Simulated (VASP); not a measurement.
# TePt in VASP: single point with PBE+D3(BJ)

Aim: the single point of TePt with PBE+D3(BJ).

Everything below comes from runs of VASP 6.6.1. Logs are shortened: lines on timing, memory, paths and dates and some standing lists are left out, and cuts for length are marked.

## (1) The cell of the first run

The cell holds a slab with vacuum, 8 atoms: a = 3.943 Å, b = 3.943 Å, c = 25.572 Å, α = 90.00°, β = 90.00°, γ = 120.00°.

## (2) Single point, PBE+D3(BJ) (layers slid over each other)

File INCAR:

```
PREC = Accurate ; ENCUT = 400
EDIFF = 1E-6 ; ISMEAR = 0
SIGMA = 0.1 ; LREAL = False
LASPH = True ; NELM = 120
ALGO = Normal ; ISIF = 2
LWAVE = False ; LCHARG = False
LDIPOL = True ; IDIPOL = 3
DIPOL = 0.5 0.5 0.407 ; GGA = PE
IVDW = 12 ; NBANDS = 42
GGA_COMPAT = False ; NELMDL = -8
```

File KPOINTS:

```
regular mesh
0
Gamma
  9 9 1
```

File POSCAR:

```
TePt
1.0
    3.9425953889      0.0000000000      0.0000000000
   -1.9712976944      3.4143877636      0.0000000000
    0.0000000000      0.0000000000     25.5723229268
Te Pt
4 4
Direct
    0.0000000000      0.0000000000      0.1759714991
    0.0000000000      0.0000000000      0.3338046953
    0.1666666667      0.6666666667      0.4796655157
    0.1666666667      0.6666666667      0.6374987119
    0.6666666667      0.3333333333      0.2255944500
    0.3333333333      0.6666666667      0.2841817444
   -0.5000000000      0.3333333333      0.5292884666
   -0.1666666667      0.0000000000      0.5878757610
```

Potentials or basis: VASP PAW PBE potentials, release 64 (Te, Pt).

On the command line:

```bash
$ cat potpaw_PBE.64/Te/POTCAR potpaw_PBE.64/Pt/POTCAR > POTCAR
$ mpirun -np 1 vasp_std > vasp.out
```

OUTCAR:

```text
PREC = Accurate
   ENCUT = 400
   EDIFF = 1E-6
   ISMEAR = 0
   LREAL = False
   LASPH = True
   NELM = 120
   ISIF = 2
   GGA = PE
   IVDW = 12
   NELMDL = -8
 IVDW          = 12

 ion  position               nearest neighbor table
   1  0.000  0.000  0.176-   5 2.61   5 2.61   5 2.61   6 3.58   6 3.58   6 3.58
   2  0.000  0.000  0.334-   6 2.61   6 2.61   6 2.61   5 3.58   5 3.58   5 3.58
   3  0.167  0.667  0.480-   7 2.61   7 2.61   7 2.61   8 3.58   8 3.58   8 3.58
   4  0.167  0.667  0.637-   8 2.61   8 2.61   8 2.61   7 3.58   7 3.58   7 3.58
   5  0.667  0.333  0.226-   1 2.61   1 2.61   1 2.61   6 2.73   6 2.73   6 2.73   2 3.58   2 3.58
                             2 3.58
   6  0.333  0.667  0.284-   2 2.61   2 2.61   2 2.61   5 2.73   5 2.73   5 2.73   1 3.58   1 3.58
                             1 3.58
   7  0.500  0.333  0.529-   3 2.61   3 2.61   3 2.61   8 2.73   8 2.73   8 2.73   4 3.58   4 3.58
                             4 3.58
   8  0.833  0.000  0.588-   4 2.61   4 2.61   4 2.61   7 2.73   7 2.73   7 2.73   3 3.58   3 3.58
                             3 3.58

  LATTYP: Found a hexagonal cell.
 ALAT       =     3.9425953889
 C/A-ratio  =     6.4861646718

  Lattice vectors:

 A1 = (   3.9425953889,   0.0000000000,   0.0000000000)
 A2 = (  -1.9712976944,   3.4143877636,   0.0000000000)
 A3 = (   0.0000000000,   0.0000000000,  25.5723229268)

Analysis of symmetry for initial positions (statically):
=====================================================================
 Subroutine PRICEL returns:
 Original cell was already a primitive cell.

 Routine SETGRP: Setting up the symmetry group for a
 hexagonal supercell.

 Subroutine GETGRP returns: Found  1 space group operations
 (whereof  1 operations were pure point group operations)
 out of a pool of 24 trial point group operations.

The static configuration has the point symmetry C_1 .

Analysis of symmetry for dynamics (positions and initial velocities):
=====================================================================
 Subroutine PRICEL returns:
 Original cell was already a primitive cell.

 Routine SETGRP: Setting up the symmetry group for a
 hexagonal supercell.

 Subroutine GETGRP returns: Found  1 space group operations
 (whereof  1 operations were pure point group operations)
 out of a pool of 24 trial point group operations.

The dynamic configuration has the point symmetry C_1 .

 Subroutine INISYM returns: Found  1 space group operations
 (whereof  1 operations are pure point group operations),
 and found     1 'primitive' translations

----------------------------------------------------------------------------------------

[... 122 lines left out ...]
   IMIX   =      4    mixing-type and parameters
     AMIX     =   0.40;   BMIX     =  1.00
     AMIX_MAG =   1.60;   BMIX_MAG =  1.00
  volume/ion in A,a.u.               =      43.03       290.38
  Fermi-wavevector in a.u.,A,eV,Ry     =   0.934358  1.765680 11.878212  0.873024
  Thomas-Fermi vector in A             =   2.061154
   LORBIT       =      0    0 simple, 1 ext, 2 COOP (PROOUT), +10 PAW based schemes
   GGA     = PE    functional components
   LHFCALC =     F    Hartree Fock is set to
   AEXX    =    0.0000 exact exchange contribution
   IVDW    =    12    specifies the selected vdW correction
   LEPSILON=     F    determine dielectric tensor
   LRPA    =     F    only Hartree local field effects (RPA)
 non-spin polarized calculation
 Gauss-broadening in eV      SIGMA  =   0.10
  energy-cutoff  :      400.00
  volume of cell :      344.24
 maximum number of plane-waves:      6301
 NGX is ok and might be reduce to    28
   NGX = 13   NGY = 13   NGZ = 83

 dipolmoment           0.000000      0.000000      0.000711 electrons x Angstroem

 number of electron      64.0000008 magnetization

 dipolmoment           0.000000      0.000000     -0.000008 electrons x Angstroem

 Free energy of the ion-electron system (eV)
  ---------------------------------------------------
  ext. energy  EPLUGINS =         0.00000000
  ---------------------------------------------------
  free energy    TOTEN  =       -39.36767052 eV

  energy without entropy =      -39.34702549  energy(sigma->0) =      -39.35734801

 E-fermi :   2.2195     XC(G=0):  -6.4166

 val. band max:        2.1938898389   @ k =   0.3333  -0.0000   0.0000
 cond. band min:       2.2212270822   @ k =   0.0000   0.3333   0.0000
 fundamental gap:      0.0273372433
 Fermi energy:         2.2195293224

 k-point     1 :       0.0000    0.0000    0.0000
  band No.  band energies     occupation
      1     -10.4947      2.00000
      2     -10.4264      2.00000
      3      -9.8542      2.00000
      4      -9.7628      2.00000
      5      -3.6704      2.00000
      6      -3.3335      2.00000
[... 1069 lines left out ...]
     41       7.5855      0.00000
     42       7.8010      0.00000

 [... further k-points ...]

------------------------ aborting loop because EDIFF is reached ----------------------------------------

 vacuum level on the upper side and lower side of the slab       (xc-potential included)        -0.159        -0.152

 Edisp (eV)   -3.68215

 E8    (eV) :    -1.7372

  FORCE on cell =-STRESS in cart. coord.  units (eV):
  Direction    XX          YY          ZZ          XY          YZ          ZX
  --------------------------------------------------------------------------------------
  -------------------------------------------------------------------------------------
  Total      -0.49552    -0.51372    -1.91403     0.03803    -0.02287     0.03372
  in kB      -2.30627    -2.39095    -8.90829     0.17698    -0.10644     0.15693
  external pressure =       -4.54 kB  Pullay stress =        0.00 kB

 VOLUME and BASIS-vectors are now :
 -----------------------------------------------------------------------------
  energy-cutoff  :      400.00
  volume of cell :      344.24
      direct lattice vectors                 reciprocal lattice vectors
     3.942595389  0.000000000  0.000000000     0.253640027  0.146439138  0.000000000
    -1.971297694  3.414387764  0.000000000     0.000000000  0.292878275  0.000000000
     0.000000000  0.000000000 25.572322927     0.000000000  0.000000000  0.039104778

 POSITION                                       TOTAL-FORCE (eV/Angst)
 -----------------------------------------------------------------------------------
      0.00000      0.00000      4.50000         0.004652      0.000236      0.063505
      0.00000      0.00000      8.53616         0.002072     -0.004444      0.235229
     -0.65710      2.27626     12.26616        -0.012201      0.003357     -0.227437
     -0.65710      2.27626     16.30232         0.004360      0.000288     -0.059968
      1.97130      1.13813      5.76897        -0.006170      0.003972      0.024317
     -0.00000      2.27626      7.26719         0.000185      0.000499     -0.008396
      1.31420      1.13813     13.53514         0.001513     -0.000609     -0.000872
      3.28550      0.00000     15.03335         0.005589     -0.003299     -0.026378
 -----------------------------------------------------------------------------------
    total drift:                               -0.001094     -0.000265     -0.001633

  FREE ENERGIE OF THE ION-ELECTRON SYSTEM (eV)
  ---------------------------------------------------
  free  energy   TOTEN  =       -43.0498169407 eV

  energy  without entropy=      -43.0291719173  energy(sigma->0) =      -43.03949443

 vacuum level on the upper side and lower side of the slab         6.659         6.668
```

OSZICAR:

```text
N       E                     dE             d eps       ncg     rms          rms(c)
DAV:   1     0.364469440395E+03    0.36447E+03   -0.21996E+04  3452   0.102E+03
DAV:   2    -0.123420505147E+02   -0.37681E+03   -0.35230E+03  4444   0.211E+02
DAV:   3    -0.398611806554E+02   -0.27519E+02   -0.26601E+02  4158   0.589E+01
[... 22 lines left out ...]
DAV:  26    -0.393676521132E+02   -0.15305E-04   -0.29273E-07  2632   0.181E-03    0.959E-04
DAV:  27    -0.393676628751E+02   -0.10762E-04   -0.19049E-07  2496   0.129E-03    0.648E-04
DAV:  28    -0.393676684740E+02   -0.55989E-05   -0.10698E-07  2536   0.857E-04    0.408E-04
DAV:  29    -0.393676701201E+02   -0.16461E-05   -0.62265E-08  2428   0.701E-04    0.359E-04
DAV:  30    -0.393676705183E+02   -0.39816E-06   -0.22662E-08  2446   0.386E-04
   1 F= -.43049817E+02 E0= -.43039494E+02  d E =-.206450E-01
```

stdout:

```text
POSCAR found type information on POSCAR TePt
 POSCAR found :  2 types and       8 ions
 scaLAPACK will be used
 LDA part: xc-table for (Slater+PW92), standard interpolation
 POSCAR, INCAR and KPOINTS ok, starting setup
 FFT: planning ... GRIDC
 FFT: planning ... GRID_SOFT
 FFT: planning ... GRID
 WAVECAR not read
 entering main loop
```

Run time: 25 min. Hardware: 1 thread of Oxide Virtual Turin-like, shared host; peak memory 0.53 GiB.

Results:

```
Free energy                : -43.0498 eV
Largest force              : 0.235 eV/Å
Band gap on the k mesh     : zero (bands 32 and 33 overlap by 2.10 eV)
Dispersion energy per atom : -0.460 eV
```

Forces on the atoms (eV/Å):
```
Te   0.005  0.000  0.064
Te   0.002 -0.004  0.235
Te  -0.012  0.003 -0.227
Te   0.004  0.000 -0.060
Pt  -0.006  0.004  0.024
Pt   0.000  0.000 -0.008
Pt   0.002 -0.001 -0.001
Pt   0.006 -0.003 -0.026
```

Caveat: the cell differs from its parent crystal (layers slid over each other); spin-orbit coupling is left out, which moves the levels of the heavy elements.

The gap in the log of VASP goes by the Fermi energy; the results here count the filled bands.